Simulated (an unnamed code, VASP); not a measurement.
**MgZn4O in VASP and in the unnamed code**

Contents of INCAR:

```
ALGO = Normal ; EDIFF = 1E-7
EDIFFG = -0.08 ; ENCUT = 840
GGA = PE ; GGA_COMPAT = F
IBRION = 2 ; ISIF = 3
ISMEAR = 0 ; LASPH = T
LCHARG = F ; LREAL = F
LWAVE = F ; NELM = 120
NELMIN = 4 ; NSW = 36
PREC = Accurate ; SIGMA = 0.2
```

File KPOINTS:

```
k-points
0
Gamma
  4 4 4
```

File POSCAR:

```
MgZn4O
1.0
   -2.7328877800      2.7328877800      3.2857987000
    2.7328877800     -2.7328877800      3.2857987000
    2.7328877800      2.7328877800     -3.2857987000
Mg Zn O
1 4 1
Direct
    0.5000000000      0.5000000000      0.0000000000
    0.7500000000      0.2500000000      0.5000000000
    0.4988544900      0.9988544900      0.5000000000
    0.0011455100      0.5011455100      0.5000000000
    0.2500000000      0.7500000000      0.5000000000
    0.0000000000      0.0000000000      0.0000000000
```

Input for the unnamed code:

```yaml
crystal:
  lattice:
    - [-2.73288778, 2.73288778, 3.2857987]
    - [2.73288778, -2.73288778, 3.2857987]
    - [2.73288778, 2.73288778, -3.2857987]
  atoms:
    - { symbol: Mg, position: [0.5, 0.5, 0.0] }
    - { symbol: Zn, position: [0.75, 0.25, 0.5] }
    - { symbol: Zn, position: [0.49885449, 0.99885449, 0.5] }
    - { symbol: Zn, position: [0.00114551, 0.50114551, 0.5] }
    - { symbol: Zn, position: [0.25, 0.75, 0.5] }
    - { symbol: O, position: [0.0, 0.0, 0.0] }
basis:
  ecutwfc: 420
kpoints:
  mp_grid: { grid: [4, 4, 4] }
hamiltonian:
  xc: pbe
scf:
  occupations: { method: gaussian, width: 0.2 }
  lower_state_search: "off"
output:
  forces: true
  stress: true
  eigenvalues: true
relax:
  adjacent_minimum: "off"
  f_tol: 0.08
  max_steps: 16
  cell: { stress_tol: 0.8 }
```

Alike in both runs: task relaxation of cell and atoms; functional PBE; k mesh 4 × 4 × 4; occupations gaussian, width 0.2 eV; no spin polarisation.

|  | VASP | unnamed code |
| --- | --- | --- |
| version | VASP 6.6.1 | unnamed code |
| potentials or method | VASP PAW PBE potentials, release 64 (Mg_sv, Zn, O) | scalar-relativistic, plane waves, PAW |
| plane-wave cutoff (eV) | 840 | 420 |
| valence electrons in the cell | 64 | 64 |

The unnamed code gave:

| Property | Result |
| --- | --- |
| gap on the k mesh at the Fermi level, each at its own relaxed structure (eV) | none |
| relaxed volume (Å³/atom) | 19.98 |
| relaxed length of the cell vector where the two differ most in proportion (Å) | 6.029 |

Q: Which values does VASP return?

A: gap on the k mesh at the Fermi level, each at its own relaxed structure (eV): none; relaxed volume (Å³/atom): 19.49; relaxed length of the cell vector where the two differ most in proportion (Å): 5.953.

A gap of «none» marks a metal or a gap that the smearing closes.

The k mesh is coarse, so the values compare programs but aren't converged. Noted on VASP's run: the volume moved by over 15 %.

Time and hardware:

- unnamed code: 211 s of wall time on 1 thread of an Intel Xeon at 2.5 GHz (Skylake/Cascade Lake), started by `dft run input.yaml --threads 1 --pin off --max-ram 2560MiB --backend cpu --events-out ev --progress --plain --runs-dir out`.

Each time is that of a single run on a host shared with other jobs, which can slow it. The unnamed code's time covers its whole relaxation, of 15 steps. The unnamed code was a development build. These times show the scale of the cost.
